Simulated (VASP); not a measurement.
# MoS2: single point with PBEsol+D4

MoS2, a slab with vacuum:

```
S Mo
1.0
     3.16036    0.00000    0.00000
    -1.58018    2.73695    0.00000
     0.00000    0.00000   21.32000
S Mo
2 1
Direct
  0.66667 0.33333 0.35452
  0.66667 0.33333 0.49985
  0.33333 0.66667 0.42719
```

```json
{
 "Program": "VASP 6.6.1",
 "Task": "single point",
 "Functional": "PBEsol",
 "Dispersion": "D4",
 "Potentials or basis": "VASP PAW PBE potentials, release 64 (S, Mo_sv)",
 "Cutoff": "400 eV",
 "k mesh": "12 × 12 × 1",
 "Occupations": "gaussian, width 0.04 eV",
 "Spin": "no spin polarisation"
}
```

```
Band gap on the k mesh     : 1.71 eV (least direct gap 1.73 eV)
Dispersion energy per atom : -0.168 eV
```

Levels at points of the mesh, in eV from the valence-band top:
```
           k point  band 11  band 12  band 13  band 14  band 15  band 16
(0.00, 0.00, 0.00)    -1.52    -1.52     0.00     2.85     2.85     3.14
(0.50, 0.00, 0.00)    -1.87    -0.95    -0.65     2.33     2.86     3.95
```

It took 54 s on 1 thread of Intel Xeon 8481C, with other jobs on the host, peak memory 0.27 GiB.
